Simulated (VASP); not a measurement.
# NbC (Niobocarbide) (Fm-3m) in VASP: notebook

The runs below take NbC (Niobocarbide) through single point, with PBEsol+D4, PBE.

Program: VASP 6.6.1. These are calculated values, not measurements. Logs are shortened: lines on timing, memory, paths and dates and some standing lists are left out, and cuts for length are marked.

## (1) The cell of the first run

It takes space group Fm-3m (No. 225, cubic). The conventional cell has a = 4.435 Å, b = 4.435 Å, c = 4.435 Å, α = 90.00°, β = 90.00°, γ = 90.00°. Within 2.9 Å of Nb (site symmetry m-3m) lie 6 C at 2.22 Å. Within 2.9 Å of C (site symmetry m-3m) lie 6 Nb at 2.22 Å.

## (2) Single point, PBEsol+D4

INCAR

```
  PREC = Accurate
  ENCUT = 600
  EDIFF = 1E-6
  ISMEAR = -1
  SIGMA = 0.05
  LREAL = F
  LASPH = T
  NELM = 120
  ALGO = Normal
  ISIF = 2
  LWAVE = F
  LCHARG = F
  GGA = PS
  IVDW = 13
  NBANDS = 16
  GGA_COMPAT = F
```

KPOINTS

```
Automatic mesh
0
Gamma
  10 10 10
```

POSCAR

```
NbC
1.0
    0.0000000000      2.2177271124      2.2177271124
    2.2177271124      0.0000000000      2.2177271124
    2.2177271124      2.2177271124      0.0000000000
Nb C
1 1
Direct
    0.0000000000      0.0000000000      0.0000000000
    0.5000000000      0.5000000000      0.5000000000
```

Potentials or basis: VASP PAW PBE potentials, release 64 (Nb_sv, C).

Command:

```bash
cat potpaw_PBE.64/Nb_sv/POTCAR potpaw_PBE.64/C/POTCAR > POTCAR
mpirun -np 1 vasp_std > vasp.out
```

OUTCAR:

```text
PREC = Accurate
   ENCUT = 600
   EDIFF = 1E-6
   ISMEAR = -1
   LREAL = F
   LASPH = T
   NELM = 120
   ISIF = 2
   GGA = PS
   IVDW = 13

 ion  position               nearest neighbor table
   1  0.000  0.000  0.000-   2 2.22   2 2.22   2 2.22   2 2.22   2 2.22   2 2.22
   2  0.500  0.500  0.500-   1 2.22   1 2.22   1 2.22   1 2.22   1 2.22   1 2.22

  LATTYP: Found a face centered cubic cell.
 ALAT       =     4.4354542248

  Lattice vectors:

 A1 = (   0.0000000000,   2.2177271124,   2.2177271124)
 A2 = (   2.2177271124,   0.0000000000,   2.2177271124)
 A3 = (   2.2177271124,   2.2177271124,   0.0000000000)

Analysis of symmetry for initial positions (statically):
=====================================================================
 Subroutine PRICEL returns:
 Original cell was already a primitive cell.

 Routine SETGRP: Setting up the symmetry group for a
 face centered cubic supercell.

 Subroutine GETGRP returns: Found 48 space group operations
 (whereof 48 operations were pure point group operations)
 out of a pool of 48 trial point group operations.

The static configuration has the point symmetry O_h .

Analysis of symmetry for dynamics (positions and initial velocities):
=====================================================================
 Subroutine PRICEL returns:
 Original cell was already a primitive cell.

 Routine SETGRP: Setting up the symmetry group for a
 face centered cubic supercell.

 Subroutine GETGRP returns: Found 48 space group operations
 (whereof 48 operations were pure point group operations)
 out of a pool of 48 trial point group operations.

The dynamic configuration has the point symmetry O_h .

 Subroutine INISYM returns: Found 48 space group operations
 (whereof 48 operations are pure point group operations),
 and found     1 'primitive' translations

----------------------------------------------------------------------------------------

                                     Primitive cell

  volume of cell :      21.8150

  direct lattice vectors                    reciprocal lattice vectors
     0.000000000  2.217727112  2.217727112    -0.225456052  0.225456052  0.225456052
     2.217727112  0.000000000  2.217727112     0.225456052 -0.225456052  0.225456052
     2.217727112  2.217727112  0.000000000     0.225456052  0.225456052 -0.225456052

  length of vectors
     3.136339760  3.136339760  3.136339760     0.390501338  0.390501338  0.390501338

  position of ions in fractional coordinates (direct lattice)
     0.000000000  0.000000000  0.000000000
     0.500000000  0.500000000  0.500000000

  ion indices of the primitive-cell ions
   primitive index   ion index
                 1           1
                 2           2

----------------------------------------------------------------------------------------

 KPOINTS: Automatic mesh

Automatic generation of k-mesh.
 Grid dimensions read from file:
 generate k-points for:   10   10   10

 Generating k-lattice:

  Cartesian coordinates                     Fractional coordinates (reciprocal lattice)
    -0.022545605  0.022545605  0.022545605     0.100000000  0.000000000  0.000000000
     0.022545605 -0.022545605  0.022545605     0.000000000  0.100000000  0.000000000
     0.022545605  0.022545605 -0.022545605     0.000000000  0.000000000  0.100000000

  Length of vectors
     0.039050134  0.039050134  0.039050134

  Shift w.r.t. Gamma in fractional coordinates (k-lattice)
     0.000000000  0.000000000  0.000000000

 Subroutine IBZKPT returns following result:
 ===========================================

 Found     47 irreducible k-points:

 Following reciprocal coordinates:
            Coordinates               Weight
  0.000000  0.000000  0.000000      1.000000
  0.100000  0.000000  0.000000      8.000000
  0.200000  0.000000  0.000000      8.000000
  0.300000  0.000000  0.000000      8.000000
  0.400000  0.000000  0.000000      8.000000
  0.500000  0.000000  0.000000      4.000000
[... 16 lines left out ...]
  0.300000  0.300000  0.000000      6.000000
  0.400000  0.300000  0.000000     24.000000
 [... further k-points ...]
   k-points           NKPTS =     47   k-points in BZ     NKDIM =     47   number of bands    NBANDS=     16
   number of dos      NEDOS =    301   number of ions     NIONS =      2
   total plane-waves  NPLWV =  21952
   dimension x,y,z NGX =    28 NGY =   28 NGZ =   28
   dimension x,y,z NGXF=    56 NGYF=   56 NGZF=   56
   ions per type =               1   1
   NGX,Y,Z   is equivalent  to a cutoff of  14.84, 14.84, 14.84 a.u.
   NGXF,Y,Z  is equivalent  to a cutoff of  29.68, 29.68, 29.68 a.u.
 SYSTEM =  unknown system
   PREC   = accura    normal or accurate (medium, high low for compatibility)
   ISTART =      0    job   : 0-new  1-cont  2-samecut
   ICHARG =      2    charge: 1-file 2-atom 10-const
   ISPIN  =      1    spin polarized calculation?
   LNONCOLLINEAR =      F non collinear calculations
   LSORBIT =      F    spin-orbit coupling
   LASPH  =      T    aspherical Exc in radial PAW
   ENCUT  =  600.0 eV  44.10 Ry    6.64 a.u.   6.26  6.26  6.26*2*pi/ulx,y,z
   NELM   =    120;   NELMIN=  2; NELMDL= -5     # of ELM steps
   EDIFF  = 0.1E-05   stopping-criterion for ELM
   LREAL  =      F    real-space projection
   EDIFFG = 0.1E-04   stopping-criterion for IOM
   NSW    =      0    number of steps for IOM
   IBRION =     -1    ionic relax: 0-MD 1-quasi-New 2-CG
   NFREE  =      0    steps in history (QN), initial steepest desc. (CG)
   ISIF   =      2    stress and relaxation
   ISYM   =      2    0-nonsym 1-usesym 2-fastsym
   POTIM  = 0.5000    time-step for ionic-motion
   TEBEG  =    0.0;   TEEND  =   0.0 temperature during run
   PSTRESS=    0.0 pullay stress
   NELECT =      17.0000    total number of electrons
   NUPDOWN=      -1.0000    fix difference up-down
   EMIN   =  10.00;   EMAX   =-10.00  energy-range for DOS
   EFERMI =   0.00;   METHOD = LEGACY
   ISMEAR =    -1;   SIGMA  =   0.05  broadening in eV -4-tet -1-fermi 0-gaus
   EFERMI_NEDOS =   21; number of points for ismear=-14 and -15
   IALGO  =     38    algorithm
   IMIX   =      4    mixing-type and parameters
     AMIX     =   0.40;   BMIX     =  1.00
     AMIX_MAG =   1.60;   BMIX_MAG =  1.00
  volume/ion in A,a.u.               =      10.91        73.61
  Fermi-wavevector in a.u.,A,eV,Ry     =   1.506514  2.846898 30.879551  2.269583
  Thomas-Fermi vector in A             =   2.617221
   LORBIT       =      0    0 simple, 1 ext, 2 COOP (PROOUT), +10 PAW based schemes
   GGA     = PS    functional components
   LHFCALC =     F    Hartree Fock is set to
   AEXX    =    0.0000 exact exchange contribution
   IVDW    =    13    specifies the selected vdW correction
   LEPSILON=     F    determine dielectric tensor
   LRPA    =     F    only Hartree local field effects (RPA)
 non-spin polarized calculation
  energy-cutoff  :      600.00
  volume of cell :       21.81
 maximum number of plane-waves:       745
 NGX is ok and might be reduce to    28
   NGX = 13   NGY = 13   NGZ = 13

 number of electron      17.0000001 magnetization

 Free energy of the ion-electron system (eV)
  ---------------------------------------------------
  ext. energy  EPLUGINS =         0.00000000
  ---------------------------------------------------
  free energy    TOTEN  =       -21.86985823 eV

  energy without entropy =      -21.86708003  energy(sigma->0) =      -21.86846913

 E-fermi :  12.7316     XC(G=0): -13.3464

 val. band max:       12.6274198110   @ k =  -0.4000   0.4000   0.1000
 cond. band min:      12.8882149446   @ k =  -0.2000   0.2000   0.0000
 fundamental gap:      0.2607951336
 Fermi energy:        12.7316231886

 k-point     1 :       0.0000    0.0000    0.0000
  band No.  band energies     occupation
      1     -42.8015      2.00000
      2     -18.5186      2.00000
      3     -18.5186      2.00000
      4     -18.5186      2.00000
      5      -0.7447      2.00000
      6      11.4255      2.00000
[... 8 lines left out ...]
     15      22.7118      0.00000
     16      35.4492      0.00000

 k-point     2 :       0.1000    0.0000    0.0000
  band No.  band energies     occupation
      1     -42.7901      2.00000
      2     -18.6131      2.00000
      3     -18.5273      2.00000
      4     -18.5273      2.00000
      5      -0.4817      2.00000
      6      10.4464      2.00000
[... 8 lines left out ...]
     15      23.3376      0.00000
     16      33.6417      0.00000

 k-point     3 :       0.2000    0.0000    0.0000
  band No.  band energies     occupation
      1     -42.7602      2.00000
      2     -18.8539      2.00000
      3     -18.5499      2.00000
      4     -18.5499      2.00000
      5       0.2458      2.00000
      6       8.8520      2.00000
[... 8 lines left out ...]
     15      24.7772      0.00000
     16      31.4906      0.00000

 k-point     4 :       0.3000    0.0000    0.0000
  band No.  band energies     occupation
      1     -42.7231      2.00000
      2     -19.1396      2.00000
      3     -18.5776      2.00000
      4     -18.5776      2.00000
      5       1.2818      2.00000
      6       7.2523      2.00000
[... 8 lines left out ...]
     15      26.1959      0.00000
     16      28.7691      0.00000
[... 324 lines left out ...]
 k-point    22 :      -0.2000    0.2000    0.0000
  band No.  band energies     occupation
      1     -42.7102      2.00000
      2     -19.0871      2.00000
      3     -18.7619      2.00000
      4     -18.5669      2.00000
      5       1.4282      2.00000
      6       7.0296      2.00000
[... 8 lines left out ...]
     15      25.7956      0.00000
     16      27.6280      0.00000

 k-point    23 :       0.3000    0.3000    0.0000
  band No.  band energies     occupation
      1     -42.6971      2.00000
      2     -19.0737      2.00000
      3     -18.7260      2.00000
      4     -18.7260      2.00000
      5       0.8936      2.00000
      6       7.2894      2.00000
[... 8 lines left out ...]
     15      27.3882      0.00000
     16      28.2004      0.00000

 k-point    24 :       0.4000    0.3000    0.0000
  band No.  band energies     occupation
      1     -42.6730      2.00000
      2     -19.1890      2.00000
      3     -18.7874      2.00000
      4     -18.7587      2.00000
      5       1.0252      2.00000
      6       7.5224      2.00000
[... 8 lines left out ...]
     15      25.6726      0.00000
     16      28.4387      0.00000

 [... further k-points ...]

------------------------ aborting loop because EDIFF is reached ----------------------------------------

  DFT-D4 for vdW energy calculation

  Edisp (eV):   -0.39538

  FORCE on cell =-STRESS in cart. coord.  units (eV):
  Direction    XX          YY          ZZ          XY          YZ          ZX
  --------------------------------------------------------------------------------------
  -------------------------------------------------------------------------------------
  Total      -0.07302    -0.07302    -0.07302     0.00000    -0.00000     0.00000
  in kB      -5.36290    -5.36290    -5.36290     0.00000    -0.00000     0.00000
  external pressure =       -5.36 kB  Pullay stress =        0.00 kB

 VOLUME and BASIS-vectors are now :
 -----------------------------------------------------------------------------
  energy-cutoff  :      600.00
  volume of cell :       21.81
      direct lattice vectors                 reciprocal lattice vectors
     0.000000000  2.217727112  2.217727112    -0.225456052  0.225456052  0.225456052
     2.217727112  0.000000000  2.217727112     0.225456052 -0.225456052  0.225456052
     2.217727112  2.217727112  0.000000000     0.225456052  0.225456052 -0.225456052

 POSITION                                       TOTAL-FORCE (eV/Angst)
 -----------------------------------------------------------------------------------
      0.00000      0.00000      0.00000         0.000000      0.000000      0.000000
      2.21773      2.21773      2.21773        -0.000000     -0.000000     -0.000000
 -----------------------------------------------------------------------------------
    total drift:                               -0.000000      0.000000      0.000000

  FREE ENERGIE OF THE ION-ELECTRON SYSTEM (eV)
  ---------------------------------------------------
  free  energy   TOTEN  =       -22.2652424510 eV

  energy  without entropy=      -22.2624642531  energy(sigma->0) =      -22.26385335
```

Run time: 12 s. Hardware: 1 thread of Intel Xeon 6975P-C (Granite Rapids), shared host; peak memory 0.16 GiB.

Results:

```
Free energy                : -22.2652 eV
Pressure                   : -0.5 GPa
Dispersion energy per atom : -0.198 eV
```

Caveat: the PAW data sets were made with another functional, which shifts forces and pressure a little; pairwise dispersion overbinds metals, which lowers pressure and volume.

## (3) Single point, PBE

This run uses another cell than the first one, of 11.16 Å³/atom, 1.023 times its volume.

INCAR

```
SYSTEM = NbC
ALGO = Normal
EDIFF = 1E-6
ENCUT = 600
GGA = PE
GGA_COMPAT = .False.
ISIF = 2
ISMEAR = 0
LASPH = .True.
LCHARG = .False.
LREAL = .False.
LWAVE = .False.
NBANDS = 16
NELM = 120
PREC = Accurate
SIGMA = 0.020999999999999998
```

KPOINTS

```
k-points
0
Gamma
  10 10 10
  0 0 0
```

POSCAR

```
NbC
1.0
    0.0000000000      2.2345500000      2.2345500000
    2.2345500000      0.0000000000      2.2345500000
    2.2345500000      2.2345500000      0.0000000000
Nb C
1 1
Direct
    0.0000000000      0.0000000000      0.0000000000
    0.5000000000      0.5000000000      0.5000000000
```

Potentials or basis: VASP PAW PBE potentials, release 64 (Nb_sv, C).

Command:

```bash
cat potpaw_PBE.64/Nb_sv/POTCAR potpaw_PBE.64/C/POTCAR > POTCAR
mpirun -np 1 vasp_std > vasp.out
```

OUTCAR:

```text
SYSTEM = NbC
   EDIFF = 1E-6
   ENCUT = 600
   GGA = PE
   ISIF = 2
   ISMEAR = 0
   LASPH = .True.
   LREAL = .False.
   NELM = 120
   PREC = Accurate

 ion  position               nearest neighbor table
   1  0.000  0.000  0.000-   2 2.23   2 2.23   2 2.23   2 2.23   2 2.23   2 2.23
   2  0.500  0.500  0.500-   1 2.23   1 2.23   1 2.23   1 2.23   1 2.23   1 2.23

  LATTYP: Found a face centered cubic cell.
 ALAT       =     4.4691000000

  Lattice vectors:

 A1 = (   0.0000000000,   2.2345500000,   2.2345500000)
 A2 = (   2.2345500000,   0.0000000000,   2.2345500000)
[... 626 lines left out ...]
      4     -19.1072      2.00000
      5       0.8614      2.00000
      6       7.3785      2.00000
[... 8 lines left out ...]
     15      25.2619      0.00000
     16      27.9814      0.00000

 [... further k-points ...]
[... 5 lines left out ...]
  --------------------------------------------------------------------------------------
  -------------------------------------------------------------------------------------
  Total        0.3497723      0.3497723      0.3497723      0.0000000      0.0000000     -0.0000000
  in kB       25.1128358     25.1128358     25.1128358      0.0000000      0.0000000     -0.0000000
  external PRESSURE =      25.1128358 kB  Pullay stress =       0.0000000 kB

 VOLUME and BASIS-vectors are now :
 -----------------------------------------------------------------------------
  energy-cutoff  :      600.00
  volume of cell :       22.32
      direct lattice vectors                 reciprocal lattice vectors
     0.000000000  2.234550000  2.234550000    -0.223758699  0.223758699  0.223758699
     2.234550000  0.000000000  2.234550000     0.223758699 -0.223758699  0.223758699
     2.234550000  2.234550000  0.000000000     0.223758699  0.223758699 -0.223758699

 POSITION                                       TOTAL-FORCE (eV/Angst)
 -----------------------------------------------------------------------------------
      0.00000      0.00000      0.00000        -0.000000     -0.000000     -0.000000
      2.23455      2.23455      2.23455         0.000000      0.000000      0.000000
 -----------------------------------------------------------------------------------
    total drift:                               -0.000000      0.000000      0.000000

  FREE ENERGIE OF THE ION-ELECTRON SYSTEM (eV)
  ---------------------------------------------------
  free  energy   TOTEN  =       -20.5549000537 eV

  energy  without entropy=      -20.5546065776  energy(sigma->0) =      -20.55475332
```

OSZICAR:

```text
N       E                     dE             d eps       ncg     rms          rms(c)
DAV:   1     0.151179204890E+03    0.15118E+03   -0.94688E+03  1504   0.118E+03
DAV:   2    -0.172303399970E+02   -0.16841E+03   -0.15958E+03  1760   0.395E+02
DAV:   3    -0.239362288701E+02   -0.67059E+01   -0.65292E+01  2168   0.707E+01
DAV:   4    -0.243078268206E+02   -0.37160E+00   -0.37114E+00  2072   0.151E+01
DAV:   5    -0.243154373604E+02   -0.76105E-02   -0.76090E-02  2104   0.202E+00    0.130E+01
DAV:   6    -0.206645102672E+02    0.36509E+01   -0.77840E+00  2368   0.290E+01    0.362E+00
DAV:   7    -0.205625787212E+02    0.10193E+00   -0.54309E-01  1912   0.725E+00    0.241E+00
DAV:   8    -0.205656761659E+02   -0.30974E-02   -0.14919E-01  2512   0.395E+00    0.159E+00
DAV:   9    -0.205545465491E+02    0.11130E-01   -0.24710E-02  2144   0.165E+00    0.199E-01
DAV:  10    -0.205549298560E+02   -0.38331E-03   -0.96601E-04  1800   0.335E-01    0.851E-02
DAV:  11    -0.205549005963E+02    0.29260E-04   -0.54036E-05  2128   0.787E-02    0.240E-02
DAV:  12    -0.205549000537E+02    0.54266E-06   -0.58197E-06  1888   0.214E-02
   1 F= -.20554900E+02 E0= -.20554753E+02  d E =-.293476E-03
```

Wall time 12 s (1 thread of Intel Xeon 6975P-C (Granite Rapids), shared host); peak memory 0.17 GiB.

What came out:

```yaml
Free_energy: -20.5549 eV
Pressure: 2.5 GPa
```

## (4) Single point, PBE

This run uses another cell than the first one, of 11.16 Å³/atom, 1.023 times its volume.

INCAR

```
SYSTEM = NbC
PREC     = Accurate       ! precision mode
ENCUT    = 600            ! plane-wave cutoff, eV
EDIFF    = 1E-6           ! SCF threshold, eV
ISMEAR   = 0              ! smearing method
SIGMA    = 0.019000000000000003 ! smearing width, eV
LREAL    = .False.        ! projectors in reciprocal space
LASPH    = .True.         ! aspherical terms in the spheres
NELM     = 120            ! most SCF steps
ALGO     = Normal         ! electronic algorithm
ISIF     = 2              ! what is computed and relaxed
LWAVE    = .False.        ! write WAVECAR
LCHARG   = .True.         ! write CHGCAR
GGA      = PE             ! functional
LELF     = .True.         ! ELF
LVHAR    = .True.       
NBANDS   = 16             ! bands
GGA_COMPAT= .False.
```

KPOINTS

```
regular mesh
0
Gamma
  10 10 10
  0 0 0
```

POSCAR is that of step 3.

Command:

```bash
cat potpaw_PBE.64/Nb_sv/POTCAR potpaw_PBE.64/C/POTCAR > POTCAR
mpirun -np 1 vasp_std > vasp.out
```

Wall time 12 s (1 thread of Intel Xeon 6975P-C (Granite Rapids), shared host); peak memory 0.17 GiB.

The run converged. Its results:

```yaml
Free_energy: -20.5549 eV
Pressure: 2.5 GPa
```

Levels at points of the mesh, in eV from the Fermi level:
```csv
k point,band 7,band 8,band 9,band 10,band 11,band 12
"(0.00, 0.00, 0.00)",-1.15,-1.15,-0.06,-0.06,-0.06,0.51
"(0.50, 0.00, 0.00)",-4.96,-4.96,2.30,2.30,3.73,5.95
"(0.50, 0.50, 0.00)",-3.69,-1.15,-1.15,2.15,3.39,3.39
```

## (5) The runs side by side

```csv
level,cell,smearing,gap on the mesh (eV),pressure (GPa)
PBEsol+D4,"a = 3.136 Å, angles 60.0°, 2 atoms",fermi-dirac 0.05 eV,none,-0.5
PBE,"a = 3.160 Å, angles 60.0°, 2 atoms",gaussian 0.021 eV,none,2.5
PBE,"a = 3.160 Å, angles 60.0°, 2 atoms",gaussian 0.019 eV,none,2.5
```

Alike in all rows: task single point; potentials or basis VASP PAW PBE potentials, release 64 (Nb_sv, C); no spin polarisation; k mesh 10 × 10 × 10; cutoff (eV) 600.

Caveats: the PAW data sets were made with another functional, which shifts forces and pressure a little (some runs); pairwise dispersion overbinds metals, which lowers pressure and volume (some runs).

Total energies depend on the potentials used, so only differences within one code and one set of settings carry meaning.
